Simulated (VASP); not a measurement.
# Au in VASP: a series of runs

Runs on Au. Level: PBE. Tasks: single point, relaxation of the atoms.

Program: VASP 6.6.1. These are calculated values, not measurements. Logs are shortened: lines on timing, memory, paths and dates and some standing lists are left out, and cuts for length are marked.

## (1) The cell of the first run

The cell holds a slab with vacuum, 7 atoms: a = 2.884 Å, b = 2.884 Å, c = 29.127 Å, α = 90.00°, β = 90.00°, γ = 60.00°.

## (2) Single point, PBE

Contents of INCAR:

```
  ALGO = Normal
  DIPOL = 0.5 0.5 0.500
  EDIFF = 1E-6
  ENCUT = 520
  GGA = PE
  IDIPOL = 3
  ISIF = 2
  ISMEAR = 0
  LASPH = True
  LCHARG = False
  LDIPOL = True
  LREAL = False
  LWAVE = False
  NBANDS = 48
  NELM = 100
  PREC = Accurate
  SIGMA = 0.1
```

Contents of KPOINTS:

```
k-points
0
Gamma
  16 16 1
```

Contents of POSCAR:

```
Au
1.0
    2.8835814537      0.0000000000      0.0000000000
    1.4417907268      2.4972547928      0.0000000000
    0.0000000000      0.0000000000     29.1266063865
Au
7
Direct
    0.0000000000      0.0000000000      0.2450517104
    0.3333333333      0.3333333333      0.3311696907
    0.6666666667      0.6666666667      0.4155241161
    0.0000000000      0.0000000000      0.5000000007
    0.3333333333      0.3333333333      0.5844758848
    0.6666666667      0.6666666667      0.6688303100
    0.0000000000      0.0000000000      0.7549482873
```

Potentials or basis: VASP PAW PBE potentials, release 64 (Au).

Command:

```sh
cat potpaw_PBE.64/Au/POTCAR > POTCAR
mpirun -np 1 vasp_std > vasp.out
```

OUTCAR:

```text
EDIFF = 1E-6
   ENCUT = 520
   GGA = PE
   ISIF = 2
   ISMEAR = 0
   LASPH = True
   LREAL = False
   NELM = 100
   PREC = Accurate

 ion  position               nearest neighbor table
   1  0.000  0.000  0.245-   2 3.01   2 3.01   2 3.01
   2  0.333  0.333  0.331-   3 2.97   3 2.97   3 2.97   1 3.01   1 3.01   1 3.01
   3  0.667  0.667  0.416-   2 2.97   2 2.97   2 2.97   4 2.97   4 2.97   4 2.97
   4  0.000  0.000  0.500-   5 2.97   5 2.97   5 2.97   3 2.97   3 2.97   3 2.97
   5  0.333  0.333  0.584-   6 2.97   6 2.97   6 2.97   4 2.97   4 2.97   4 2.97
   6  0.667  0.667  0.669-   5 2.97   5 2.97   5 2.97   7 3.01   7 3.01   7 3.01
   7  0.000  0.000  0.755-   6 3.01   6 3.01   6 3.01

  LATTYP: Found a hexagonal cell.
 ALAT       =     2.8835814537
 C/A-ratio  =    10.1008439867

  Lattice vectors:

 A1 = (  -1.4417907268,  -2.4972547928,   0.0000000000)
 A2 = (   2.8835814537,   0.0000000000,   0.0000000000)
 A3 = (   0.0000000000,   0.0000000000,  29.1266063865)

Analysis of symmetry for initial positions (statically):
=====================================================================
 Subroutine PRICEL returns:
 Original cell was already a primitive cell.

 Routine SETGRP: Setting up the symmetry group for a
 hexagonal supercell.

 Subroutine GETGRP returns: Found 12 space group operations
 (whereof 12 operations were pure point group operations)
 out of a pool of 24 trial point group operations.

The static configuration has the point symmetry D_3d.

Analysis of symmetry for dynamics (positions and initial velocities):
=====================================================================
 Subroutine PRICEL returns:
 Original cell was already a primitive cell.

 Routine SETGRP: Setting up the symmetry group for a
 hexagonal supercell.

 Subroutine GETGRP returns: Found 12 space group operations
 (whereof 12 operations were pure point group operations)
 out of a pool of 24 trial point group operations.

The dynamic configuration has the point symmetry D_3d.

 Subroutine INISYM returns: Found 12 space group operations
 (whereof 12 operations are pure point group operations),
 and found     1 'primitive' translations

----------------------------------------------------------------------------------------

                                     Primitive cell

  volume of cell :     209.7418

  direct lattice vectors                    reciprocal lattice vectors
     2.883581454  0.000000000  0.000000000     0.346790967 -0.200219858  0.000000000
     1.441790727  2.497254793  0.000000000     0.000000000  0.400439716  0.000000000
     0.000000000  0.000000000 29.126606387     0.000000000  0.000000000  0.034332870

  length of vectors
     2.883581454  2.883581454 29.126606387     0.400439716  0.400439716  0.034332870

  position of ions in fractional coordinates (direct lattice)
     0.000000000  0.000000000  0.245051710
     0.333333333  0.333333333  0.331169691
     0.666666667  0.666666667  0.415524116
     0.000000000  0.000000000  0.500000001
     0.333333333  0.333333333  0.584475885
     0.666666667  0.666666667  0.668830310
     0.000000000  0.000000000  0.754948287

  ion indices of the primitive-cell ions
   primitive index   ion index
                 1           1
                 2           2
                 3           3
                 4           4
                 5           5
                 6           6
                 7           7

----------------------------------------------------------------------------------------

 KPOINTS: k-points

Automatic generation of k-mesh.
 Grid dimensions read from file:
 generate k-points for:   16   16    1

 Generating k-lattice:

  Cartesian coordinates                     Fractional coordinates (reciprocal lattice)
     0.021674435 -0.012513741  0.000000000     0.062500000 -0.000000000  0.000000000
     0.000000000  0.025027482  0.000000000     0.000000000  0.062500000  0.000000000
     0.000000000  0.000000000  0.034332870     0.000000000  0.000000000  1.000000000

  Length of vectors
     0.025027482  0.025027482  0.034332870

  Shift w.r.t. Gamma in fractional coordinates (k-lattice)
     0.000000000  0.000000000  0.000000000

 Subroutine IBZKPT returns following result:
 ===========================================

 Found     30 irreducible k-points:

 Following reciprocal coordinates:
            Coordinates               Weight
  0.000000  0.000000  0.000000      1.000000
  0.062500  0.000000  0.000000      6.000000
  0.125000  0.000000  0.000000      6.000000
  0.187500  0.000000  0.000000      6.000000
  0.250000  0.000000  0.000000      6.000000
  0.312500  0.000000  0.000000      6.000000
[... 16 lines left out ...]
  0.375000  0.187500  0.000000      6.000000
  0.437500  0.187500  0.000000     12.000000
 [... further k-points ...]
   k-points           NKPTS =     30   k-points in BZ     NKDIM =     30   number of bands    NBANDS=     48
   number of dos      NEDOS =    301   number of ions     NIONS =      7
   total plane-waves  NPLWV = 129024
   dimension x,y,z NGX =    24 NGY =   24 NGZ =  224
   dimension x,y,z NGXF=    48 NGYF=   48 NGZF=  448
   ions per type =               7
   NGX,Y,Z   is equivalent  to a cutoff of  13.84, 13.84, 12.79 a.u.
   NGXF,Y,Z  is equivalent  to a cutoff of  27.67, 27.67, 25.57 a.u.
 SYSTEM =  unknown system
   PREC   = accura    normal or accurate (medium, high low for compatibility)
   ISTART =      0    job   : 0-new  1-cont  2-samecut
   ICHARG =      2    charge: 1-file 2-atom 10-const
   ISPIN  =      1    spin polarized calculation?
   LNONCOLLINEAR =      F non collinear calculations
   LSORBIT =      F    spin-orbit coupling
   LASPH  =      T    aspherical Exc in radial PAW
   ENCUT  =  520.0 eV  38.22 Ry    6.18 a.u.   5.36  5.36 54.16*2*pi/ulx,y,z
   NELM   =    100;   NELMIN=  2; NELMDL= -5     # of ELM steps
   EDIFF  = 0.1E-05   stopping-criterion for ELM
   LREAL  =      F    real-space projection
   EDIFFG = 0.1E-04   stopping-criterion for IOM
   NSW    =      0    number of steps for IOM
   IBRION =     -1    ionic relax: 0-MD 1-quasi-New 2-CG
   NFREE  =      0    steps in history (QN), initial steepest desc. (CG)
   ISIF   =      2    stress and relaxation
   ISYM   =      2    0-nonsym 1-usesym 2-fastsym
   POTIM  = 0.5000    time-step for ionic-motion
   TEBEG  =    0.0;   TEEND  =   0.0 temperature during run
   PSTRESS=    0.0 pullay stress
   NELECT =      77.0000    total number of electrons
   NUPDOWN=      -1.0000    fix difference up-down
   EMIN   =  10.00;   EMAX   =-10.00  energy-range for DOS
   EFERMI =   0.00;   METHOD = LEGACY
   ISMEAR =     0;   SIGMA  =   0.10  broadening in eV -4-tet -1-fermi 0-gaus
   EFERMI_NEDOS =   21; number of points for ismear=-14 and -15
   IALGO  =     38    algorithm
   IMIX   =      4    mixing-type and parameters
     AMIX     =   0.40;   BMIX     =  1.00
     AMIX_MAG =   1.60;   BMIX_MAG =  1.00
  volume/ion in A,a.u.               =      29.96       202.20
  Fermi-wavevector in a.u.,A,eV,Ry     =   1.172223  2.215179 18.695844  1.374106
  Thomas-Fermi vector in A             =   2.308654
   LORBIT       =      0    0 simple, 1 ext, 2 COOP (PROOUT), +10 PAW based schemes
   GGA     = PE    functional components
   LHFCALC =     F    Hartree Fock is set to
   AEXX    =    0.0000 exact exchange contribution
   IVDW    =     0    specifies the selected vdW correction
   LEPSILON=     F    determine dielectric tensor
   LRPA    =     F    only Hartree local field effects (RPA)
 non-spin polarized calculation
 Gauss-broadening in eV      SIGMA  =   0.10
  energy-cutoff  :      520.00
  volume of cell :      209.74
 maximum number of plane-waves:      5737
 NGX is ok and might be reduce to    24

 number of electron      77.0000010 magnetization

 dipolmoment           0.000000      0.000000     -0.000000 electrons x Angstroem

 Free energy of the ion-electron system (eV)
  ---------------------------------------------------
  ext. energy  EPLUGINS =         0.00000000
  ---------------------------------------------------
  free energy    TOTEN  =       -21.92960762 eV

  energy without entropy =      -21.91690962  energy(sigma->0) =      -21.92325862

 E-fermi :   3.0102     XC(G=0):  -7.9197

 val. band max:        2.9948891833   @ k =   0.5000   0.2500   0.0000
 cond. band min:       3.0149507710   @ k =   0.1250   0.0625   0.0000
 fundamental gap:      0.0200615877
 Fermi energy:         3.0102224389

 k-point     1 :       0.0000    0.0000    0.0000
  band No.  band energies     occupation
      1      -6.2453      2.00000
      2      -5.7930      2.00000
      3      -5.1525      2.00000
      4      -4.5381      2.00000
      5      -4.1483      2.00000
      6      -3.9064      2.00000
[... 40 lines left out ...]
     47       9.2677      0.00000
     48       9.5185      0.00000

 k-point     2 :       0.0625    0.0000    0.0000
  band No.  band energies     occupation
      1      -6.1236      2.00000
      2      -5.6727      2.00000
      3      -5.0329      2.00000
      4      -4.4185      2.00000
      5      -4.0353      2.00000
      6      -3.7933      2.00000
[... 40 lines left out ...]
     47       9.3573      0.00000
     48       9.6065      0.00000

 k-point     3 :       0.1250    0.0000    0.0000
  band No.  band energies     occupation
      1      -5.7695      2.00000
      2      -5.3252      2.00000
      3      -4.6918      2.00000
      4      -4.0810      2.00000
      5      -3.7210      2.00000
      6      -3.4756      2.00000
[... 1060 lines left out ...]
     47      11.2738      0.00000
     48      11.3709      0.00000

 k-point    24 :       0.4375    0.1875    0.0000
  band No.  band energies     occupation
      1      -3.2078      2.00000
      2      -3.0393      2.00000
      3      -2.9633      2.00000
      4      -2.7639      2.00000
      5      -2.6129      2.00000
      6      -2.5190      2.00000
[... 40 lines left out ...]
     47      10.2549      0.00000
     48      10.5646      0.00000

 [... further k-points ...]

------------------------ aborting loop because EDIFF is reached ----------------------------------------

 vacuum level on the upper side and lower side of the slab       (xc-potential included)        -0.013        -0.013

  FORCE on cell =-STRESS in cart. coord.  units (eV):
  Direction    XX          YY          ZZ          XY          YZ          ZX
  --------------------------------------------------------------------------------------
  -------------------------------------------------------------------------------------
  Total       -0.5044112     -0.5044112     -0.1835816      0.0000000     -0.0000000     -0.0000000
  in kB       -3.8531007     -3.8531007     -1.4023450      0.0000000     -0.0000000     -0.0000000
  external PRESSURE =      -3.0361821 kB  Pullay stress =       0.0000000 kB

 VOLUME and BASIS-vectors are now :
 -----------------------------------------------------------------------------
  energy-cutoff  :      520.00
  volume of cell :      209.74
      direct lattice vectors                 reciprocal lattice vectors
     2.883581454  0.000000000  0.000000000     0.346790967 -0.200219858  0.000000000
     1.441790727  2.497254793  0.000000000     0.000000000  0.400439716  0.000000000
     0.000000000  0.000000000 29.126606387     0.000000000  0.000000000  0.034332870

 POSITION                                       TOTAL-FORCE (eV/Angst)
 -----------------------------------------------------------------------------------
      0.00000      0.00000      7.13752        -0.000000     -0.000000      0.005639
      1.44179      0.83242      9.64585         0.000000     -0.000000     -0.001399
      2.88358      1.66484     12.10281         0.000000      0.000000      0.005613
      0.00000      0.00000     14.56330        -0.000000      0.000000      0.000000
      1.44179      0.83242     17.02380        -0.000000     -0.000000     -0.005613
      2.88358      1.66484     19.48076         0.000000      0.000000      0.001399
      0.00000      0.00000     21.98908        -0.000000      0.000000     -0.005639
 -----------------------------------------------------------------------------------
    total drift:                               -0.000000     -0.000000     -0.000002

  FREE ENERGIE OF THE ION-ELECTRON SYSTEM (eV)
  ---------------------------------------------------
  free  energy   TOTEN  =       -21.9296076226 eV

  energy  without entropy=      -21.9169096214  energy(sigma->0) =      -21.92325862

 vacuum level on the upper side and lower side of the slab         8.274         8.274
```

It took 3.9 min on 1 thread of Intel Xeon 6975P-C (Granite Rapids), shared host; peak memory 0.47 GiB.

Results:

* Free energy: -21.9296 eV
* Largest force: 0.006 eV/Å
* Band gap on the k mesh: zero (an odd number of electrons rules out a gap without spin polarisation)

Forces on the atoms (eV/Å):
```
Au   0.000  0.000  0.006
Au   0.000  0.000 -0.001
Au   0.000  0.000  0.006
Au   0.000  0.000  0.000
Au   0.000  0.000 -0.006
Au   0.000  0.000  0.001
Au   0.000  0.000 -0.006
```

Caveat: spin-orbit coupling is left out, which moves the levels of the heavy elements.

## (3) Relaxation of the atoms, PBE

Contents of INCAR:

```
SYSTEM = Au
PREC = Accurate
ENCUT = 520
EDIFF = 1E-6
ISMEAR = 0
SIGMA = 0.1
LREAL = .FALSE.
LASPH = .TRUE.
NELM = 100
ALGO = Normal
ISIF = 2
LWAVE = .FALSE.
LCHARG = .FALSE.
LDIPOL = .TRUE.
IDIPOL = 3
DIPOL = 0.5 0.5 0.500
GGA = PE
IBRION = 2
NSW = 80
EDIFFG = -0.01
```

Contents of KPOINTS:

```
Automatic mesh
0
G
  16 16 1
  0 0 0
```

Contents of POSCAR:

```
Au
1.0
    2.8835814537      0.0000000000      0.0000000000
    1.4417907268      2.4972547928      0.0000000000
    0.0000000000      0.0000000000     29.1266063865
Au
7
Direct
    0.0000000000      0.0000000000      0.2574965274
    0.3333333333      0.3333333333      0.3383310183
    0.6666666667      0.6666666667      0.4191655091
    0.0000000000      0.0000000000      0.5000000000
    0.3333333333      0.3333333333      0.5808344909
    0.6666666667      0.6666666667      0.6616689817
    0.0000000000      0.0000000000      0.7425034726
```

Potentials or basis: VASP PAW PBE potentials, release 64 (Au).

Command:

```sh
cat potpaw_PBE.64/Au/POTCAR > POTCAR
mpirun -np 1 vasp_std > vasp.out
```

Wall time 28 min (1 thread of Intel Xeon 6975P-C (Granite Rapids), shared host); peak memory 0.49 GiB.

The run converged. Its results:

```
Free energy                  : -21.9297 eV
Energy gained by relaxing    : 20.6 meV/atom
Ionic steps                  : 13
Largest force after relaxing : 0.005 eV/Å
Band gap on the k mesh       : zero (an odd number of electrons rules out a gap without spin polarisation)
```

Forces in eV/Å, atoms in the order of the input:
```
Au   0.000  0.000 -0.002
Au   0.000  0.000  0.000
Au   0.000  0.000  0.005
Au   0.000  0.000  0.000
Au   0.000  0.000 -0.005
Au   0.000  0.000  0.000
Au   0.000  0.000  0.002
```

Step by step:
```csv
step,energy change (eV),largest force (eV/Å),pressure (GPa)
1,0.0000,0.5007,3.54
2,-0.0217,0.3793,3.25
3,-0.0457,0.4265,2.61
4,-0.0645,0.3277,2.30
5,-0.0837,0.3138,1.67
6,-0.1016,0.2330,1.40
7,-0.1342,0.0665,0.65
8,-0.1281,0.2158,-0.53
9,-0.1412,0.1001,0.07
10,-0.1414,0.0900,0.11
11,-0.1434,0.0448,-0.09
12,-0.1435,0.0476,-0.13
13,-0.1443,0.0054,-0.23
```

Final structure:
```
CELL_PARAMETERS angstrom
2.88358 0.00000 0.00000
1.44179 2.49725 0.00000
0.00000 0.00000 29.12661
ATOMIC_POSITIONS crystal
Au 0.00000 0.00000 0.24534
Au 0.33333 0.33333 0.33134
Au 0.66667 0.66667 0.41561
Au 0.00000 0.00000 0.50000
Au 0.33333 0.33333 0.58439
Au 0.66667 0.66667 0.66866
Au 0.00000 0.00000 0.75466
```

Levels at points of the mesh, in eV from the Fermi level:
```
           k point  band 35  band 36  band 37  band 38  band 39  band 40  band 41  band 42  band 43  band 44
(0.00, 0.00, 0.00)    -2.47    -2.24    -2.24    -2.02    -2.02    -1.96    -1.96    -0.68    -0.16     3.49
(0.50, 0.00, 0.00)    -1.30    -0.23     0.48     1.00     1.25     1.25     1.54     1.54     3.27     3.67
```

Caveat: spin-orbit coupling is left out, which moves the levels of the heavy elements.

The gap in the log of VASP goes by the Fermi energy; the results here count the filled bands.